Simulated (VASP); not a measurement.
# TiO2 (P4_2/mnm) in VASP: notebook

TiO2 is run at these levels: r2SCAN; tasks: single point.

All numbers are computed with VASP 6.6.1; they aren't measurements. Logs are shortened: lines on timing, memory, paths and dates and some standing lists are left out, and cuts for length are marked.

**1. The cell of the first run**

Symmetry: P4_2/mnm, No. 136, tetragonal system. Conventional cell: a = 4.524 Å, b = 4.524 Å, c = 2.931 Å, α = 90.00°, β = 90.00°, γ = 90.00°. Within 2.6 Å of Ti (site symmetry mmm) lie 6 O at 1.93 to 1.94 Å. Within 2.6 Å of O (site symmetry m2m) lie 3 Ti at 1.93 to 1.94 Å and 1 O at 2.52 Å.

**2. Single point, r2SCAN**

POSCAR reads:

```
TiO2
1.0
    4.5243504400      0.0000000000      0.0000000000
    0.0000000000      4.5243504400      0.0000000000
    0.0000000000      0.0000000000      2.9307679397
Ti O
2 4
Direct
    0.5000000000      0.5000000000      0.0000000000
    0.0000000000      0.0000000000      0.5000000000
    0.6966145809      0.6966145809      0.5000000000
    0.8033854191      0.1966145809      0.0000000000
    0.1966145809      0.8033854191      0.0000000000
    0.3033854191      0.3033854191      0.5000000000
```

INCAR.step1 reads:

```
  PREC = Accurate
  ENCUT = 520
  ISMEAR = 0
  SIGMA = 0.02
  LREAL = False
  LASPH = True
  NELM = 60
  NBANDS = 33
  GGA = PE
  ALGO = Normal
  EDIFF = 1E-4
  LWAVE = True
  LCHARG = False
```

INCAR.step2 reads:

```
  PREC = Accurate
  ENCUT = 520
  EDIFF = 1E-6
  ISMEAR = 0
  SIGMA = 0.02
  LREAL = False
  LASPH = True
  NELM = 60
  ALGO = Normal
  ISIF = 2
  LWAVE = False
  LCHARG = False
  METAGGA = R2SCAN
  LMIXTAU = True
  NBANDS = 33
  ISTART = 1
```

KPOINTS reads:

```
regular mesh
0
Gamma
  6 6 10
```

Potentials or basis: VASP PAW PBE potentials, release 64 (Ti_sv, O).

Run with:

```
$ cat potpaw_PBE.64/Ti_sv/POTCAR potpaw_PBE.64/O/POTCAR > POTCAR
$ cp INCAR.step1 INCAR
$ mpirun -np 1 vasp_std > vasp.out
$ cp INCAR.step2 INCAR
$ mpirun -np 1 vasp_std > vasp.out
```

OUTCAR:

```text
PREC = Accurate
   ENCUT = 520
   EDIFF = 1E-6
   ISMEAR = 0
   LREAL = False
   LASPH = True
   NELM = 60
   ISIF = 2
   METAGGA = R2SCAN
   ISTART = 1

 ion  position               nearest neighbor table
   1  0.500  0.500  0.000-   3 1.93   6 1.93   3 1.93   6 1.93   5 1.94   4 1.94
   2  0.000  0.000  0.500-   4 1.93   5 1.93   4 1.93   5 1.93   3 1.94   6 1.94
   3  0.697  0.697  0.500-   1 1.93   1 1.93   2 1.94
   4  0.803  0.197  0.000-   2 1.93   2 1.93   1 1.94
   5  0.197  0.803  0.000-   2 1.93   2 1.93   1 1.94
   6  0.303  0.303  0.500-   1 1.93   1 1.93   2 1.94

  LATTYP: Found a simple tetragonal cell.
 ALAT       =     4.5243504400
 C/A-ratio  =     0.6477765104

  Lattice vectors:

 A1 = (   4.5243504400,   0.0000000000,   0.0000000000)
 A2 = (   0.0000000000,   4.5243504400,   0.0000000000)
 A3 = (   0.0000000000,   0.0000000000,   2.9307679397)

Analysis of symmetry for initial positions (statically):
=====================================================================
 Subroutine PRICEL returns:
 Original cell was already a primitive cell.

 Routine SETGRP: Setting up the symmetry group for a
 simple tetragonal supercell.

 Subroutine GETGRP returns: Found 16 space group operations
 (whereof  8 operations were pure point group operations)
 out of a pool of 16 trial point group operations.

The static configuration has the point symmetry D_2h.
 The point group associated with its full space group is D_4h.

Analysis of symmetry for dynamics (positions and initial velocities):
=====================================================================
 Subroutine PRICEL returns:
 Original cell was already a primitive cell.

 Routine SETGRP: Setting up the symmetry group for a
 simple tetragonal supercell.

 Subroutine GETGRP returns: Found 16 space group operations
 (whereof  8 operations were pure point group operations)
 out of a pool of 16 trial point group operations.

The dynamic configuration has the point symmetry D_2h.
 The point group associated with its full space group is D_4h.

 Subroutine INISYM returns: Found 16 space group operations
 (whereof  8 operations are pure point group operations),
 and found     1 'primitive' translations

----------------------------------------------------------------------------------------

                                     Primitive cell

  volume of cell :      59.9921

  direct lattice vectors                    reciprocal lattice vectors
     4.524350440  0.000000000  0.000000000     0.221026203  0.000000000  0.000000000
     0.000000000  4.524350440  0.000000000     0.000000000  0.221026203  0.000000000
     0.000000000  0.000000000  2.930767940     0.000000000  0.000000000  0.341207499

  length of vectors
     4.524350440  4.524350440  2.930767940     0.221026203  0.221026203  0.341207499

  position of ions in fractional coordinates (direct lattice)
     0.500000000  0.500000000  0.000000000
     0.000000000  0.000000000  0.500000000
     0.696614581  0.696614581  0.500000000
     0.803385419  0.196614581  0.000000000
     0.196614581  0.803385419  0.000000000
     0.303385419  0.303385419  0.500000000

  ion indices of the primitive-cell ions
   primitive index   ion index
                 1           1
                 2           2
                 3           3
                 4           4
                 5           5
                 6           6

----------------------------------------------------------------------------------------

 KPOINTS: regular mesh

Automatic generation of k-mesh.
 Grid dimensions read from file:
 generate k-points for:    6    6   10

 Generating k-lattice:

  Cartesian coordinates                     Fractional coordinates (reciprocal lattice)
     0.036837701  0.000000000  0.000000000     0.166666667  0.000000000  0.000000000
     0.000000000  0.036837701  0.000000000     0.000000000  0.166666667  0.000000000
     0.000000000  0.000000000  0.034120750     0.000000000  0.000000000  0.100000000

  Length of vectors
     0.036837701  0.036837701  0.034120750

  Shift w.r.t. Gamma in fractional coordinates (k-lattice)
     0.000000000  0.000000000  0.000000000

 Subroutine IBZKPT returns following result:
 ===========================================

 Found     60 irreducible k-points:

 Following reciprocal coordinates:
            Coordinates               Weight
  0.000000  0.000000  0.000000      1.000000
  0.166667  0.000000  0.000000      4.000000
  0.333333  0.000000  0.000000      4.000000
  0.500000  0.000000  0.000000      2.000000
  0.166667  0.166667  0.000000      4.000000
  0.333333  0.166667  0.000000      8.000000
[... 16 lines left out ...]
  0.333333  0.000000  0.200000      8.000000
  0.500000  0.000000  0.200000      4.000000
 [... further k-points ...]
   k-points           NKPTS =     60   k-points in BZ     NKDIM =     60   number of bands    NBANDS=     33
   number of dos      NEDOS =    301   number of ions     NIONS =      6
   total plane-waves  NPLWV =  31104
   dimension x,y,z NGX =    36 NGY =   36 NGZ =   24
   dimension x,y,z NGXF=    72 NGYF=   72 NGZF=   48
   ions per type =               2   4
   NGX,Y,Z   is equivalent  to a cutoff of  13.23, 13.23, 13.61 a.u.
   NGXF,Y,Z  is equivalent  to a cutoff of  26.46, 26.46, 27.23 a.u.
 SYSTEM =  unknown system
   PREC   = accura    normal or accurate (medium, high low for compatibility)
   ISTART =      1    job   : 0-new  1-cont  2-samecut
   ICHARG =      0    charge: 1-file 2-atom 10-const
   ISPIN  =      1    spin polarized calculation?
   LNONCOLLINEAR =      F non collinear calculations
   LSORBIT =      F    spin-orbit coupling
   LASPH  =      T    aspherical Exc in radial PAW
   ENCUT  =  520.0 eV  38.22 Ry    6.18 a.u.   8.41  8.41  5.45*2*pi/ulx,y,z
   NELM   =     60;   NELMIN=  2; NELMDL=  0     # of ELM steps
   EDIFF  = 0.1E-05   stopping-criterion for ELM
   LREAL  =      F    real-space projection
   EDIFFG = 0.1E-04   stopping-criterion for IOM
   NSW    =      0    number of steps for IOM
   IBRION =     -1    ionic relax: 0-MD 1-quasi-New 2-CG
   NFREE  =      0    steps in history (QN), initial steepest desc. (CG)
   ISIF   =      2    stress and relaxation
   ISYM   =      2    0-nonsym 1-usesym 2-fastsym
   POTIM  = 0.5000    time-step for ionic-motion
   TEBEG  =    0.0;   TEEND  =   0.0 temperature during run
   PSTRESS=    0.0 pullay stress
   NELECT =      48.0000    total number of electrons
   NUPDOWN=      -1.0000    fix difference up-down
   EMIN   =  10.00;   EMAX   =-10.00  energy-range for DOS
   EFERMI =   0.00;   METHOD = LEGACY
   ISMEAR =     0;   SIGMA  =   0.02  broadening in eV -4-tet -1-fermi 0-gaus
   EFERMI_NEDOS =   21; number of points for ismear=-14 and -15
   IALGO  =     38    algorithm
   IMIX   =      4    mixing-type and parameters
     AMIX     =   0.40;   BMIX     =  1.00
     AMIX_MAG =   1.60;   BMIX_MAG =  1.00
  volume/ion in A,a.u.               =      10.00        67.47
  Fermi-wavevector in a.u.,A,eV,Ry     =   1.519815  2.872033 31.427232  2.309836
  Thomas-Fermi vector in A             =   2.628749
   LORBIT       =      0    0 simple, 1 ext, 2 COOP (PROOUT), +10 PAW based schemes
   METAGGA = R2SCAN    functional components
   LHFCALC =     F    Hartree Fock is set to
   AEXX    =    0.0000 exact exchange contribution
   IVDW    =     0    specifies the selected vdW correction
   LEPSILON=     F    determine dielectric tensor
   LRPA    =     F    only Hartree local field effects (RPA)
 non-spin polarized calculation
 Gauss-broadening in eV      SIGMA  =   0.02
  energy-cutoff  :      520.00
  volume of cell :       59.99
 maximum number of plane-waves:      1635
 NGX is ok and might be reduce to    36

 number of electron      47.9999992 magnetization

 Free energy of the ion-electron system (eV)
  ---------------------------------------------------
  ext. energy  EPLUGINS =         0.00000000
  ---------------------------------------------------
  free energy    TOTEN  =       -69.69922153 eV

  energy without entropy =      -69.69922153  energy(sigma->0) =      -69.69922153

 E-fermi :   5.2442     XC(G=0): -12.3909

 val. band max:        5.0066588750   @ k =   0.0000   0.0000   0.0000
 cond. band min:       7.2846814161   @ k =   0.0000   0.0000   0.0000
 fundamental gap:      2.2780225411
 Fermi energy:         5.2441987401

 k-point     1 :       0.0000    0.0000    0.0000
  band No.  band energies     occupation
      1     -54.0387      2.00000
      2     -54.0161      2.00000
      3     -29.3512      2.00000
      4     -29.3512      2.00000
      5     -29.1417      2.00000
      6     -29.1417      2.00000
[... 25 lines left out ...]
     32      12.2492      0.00000
     33      12.2492      0.00000

 k-point     2 :       0.1667    0.0000    0.0000
  band No.  band energies     occupation
      1     -54.0371      2.00000
      2     -54.0176      2.00000
      3     -29.3393      2.00000
      4     -29.3382      2.00000
      5     -29.1562      2.00000
      6     -29.1550      2.00000
[... 25 lines left out ...]
     32      12.1365      0.00000
     33      12.1607      0.00000

 k-point     3 :       0.3333    0.0000    0.0000
  band No.  band energies     occupation
      1     -54.0330      2.00000
      2     -54.0217      2.00000
      3     -29.3070      2.00000
      4     -29.3038      2.00000
      5     -29.1936      2.00000
      6     -29.1903      2.00000
[... 25 lines left out ...]
     32      11.9082      0.00000
     33      11.9556      0.00000

 k-point     4 :       0.5000    0.0000    0.0000
  band No.  band energies     occupation
      1     -54.0274      2.00000
      2     -54.0274      2.00000
      3     -29.2748      2.00000
      4     -29.2748      2.00000
      5     -29.2241      2.00000
      6     -29.2241      2.00000
[... 673 lines left out ...]
     32      11.5318      0.00000
     33      11.7221      0.00000

 k-point    23 :       0.3333    0.0000    0.2000
  band No.  band energies     occupation
      1     -54.0160      2.00000
      2     -54.0068      2.00000
      3     -29.3086      2.00000
      4     -29.2839      2.00000
      5     -29.2510      2.00000
      6     -29.2318      2.00000
[... 25 lines left out ...]
     32      11.1147      0.00000
     33      11.7444      0.00000

 k-point    24 :       0.5000    0.0000    0.2000
  band No.  band energies     occupation
      1     -54.0114      2.00000
      2     -54.0114      2.00000
      3     -29.2975      2.00000
      4     -29.2975      2.00000
      5     -29.2267      2.00000
      6     -29.2267      2.00000
[... 25 lines left out ...]
     32      10.9271      0.00000
     33      12.2248      0.00000

 [... further k-points ...]
[... 5 lines left out ...]
  --------------------------------------------------------------------------------------
  -------------------------------------------------------------------------------------
  Total        4.2060868      4.2060868      4.4440918      0.0000000      0.0000000      0.0000000
  in kB      112.3297808    112.3297808    118.6860567      0.0000000      0.0000000      0.0000000
  external PRESSURE =     114.4485394 kB  Pullay stress =       0.0000000 kB

 VOLUME and BASIS-vectors are now :
 -----------------------------------------------------------------------------
  energy-cutoff  :      520.00
  volume of cell :       59.99
      direct lattice vectors                 reciprocal lattice vectors
     4.524350440  0.000000000  0.000000000     0.221026203  0.000000000  0.000000000
     0.000000000  4.524350440  0.000000000     0.000000000  0.221026203  0.000000000
     0.000000000  0.000000000  2.930767940     0.000000000  0.000000000  0.341207499

 POSITION                                       TOTAL-FORCE (eV/Angst)
 -----------------------------------------------------------------------------------
      2.26218      2.26218      0.00000        -0.000000      0.000000      0.000000
      0.00000      0.00000      1.46538        -0.000000      0.000000      0.000000
      3.15173      3.15173      1.46538         0.018700      0.018700      0.000000
      3.63480      0.88955      0.00000        -0.018700      0.018700      0.000000
      0.88955      3.63480      0.00000         0.018700     -0.018700      0.000000
      1.37262      1.37262      1.46538        -0.018700     -0.018700     -0.000000
 -----------------------------------------------------------------------------------
    total drift:                               -0.000000      0.000000      0.000000

  FREE ENERGIE OF THE ION-ELECTRON SYSTEM (eV)
  ---------------------------------------------------
  free  energy   TOTEN  =       -69.6992215329 eV

  energy  without entropy=      -69.6992215329  energy(sigma->0) =      -69.69922153
```

Wall time 15 min (1 thread of AMD EPYC, shared host); peak memory 0.2 GiB.

Results:

```yaml
Free_energy: -69.6992 eV
Pressure: 11.4 GPa
Largest_force: 0.026 eV/Å
Band_gap_on_the_k_mesh: 2.28 eV
```

Forces on the atoms (eV/Å):
```
Ti   0.000  0.000  0.000
Ti   0.000  0.000  0.000
O    0.019  0.019  0.000
O   -0.019  0.019  0.000
O    0.019 -0.019  0.000
O   -0.019 -0.019  0.000
```

Stress tensor (GPa, compression positive):
```
11.23  0.00  0.00
 0.00 11.23  0.00
 0.00  0.00 11.87
```

Levels at points of the mesh, in eV from the valence-band top:
```csv
k point,band 22,band 23,band 24,band 25,band 26,band 27
"(0.00, 0.00, 0.00)",-0.52,-0.52,0.00,2.28,2.61,2.84
"(0.50, 0.00, 0.00)",-1.82,-0.82,-0.82,3.01,3.01,3.56
"(0.50, 0.50, 0.00)",-1.46,-1.18,-1.18,2.32,2.32,2.99
"(0.00, 0.00, 0.50)",-2.63,-1.52,-1.52,3.50,3.50,3.70
"(0.50, 0.00, 0.50)",-2.16,-1.18,-1.18,2.35,2.35,3.73
"(0.50, 0.50, 0.50)",-1.44,-0.72,-0.72,3.09,3.09,3.71
```

Caveat: the cell stands under pressure; the PAW data sets were made with another functional, which shifts forces and pressure a little. A k mesh can miss the band edges.

(Continued in part 2 of 2.)
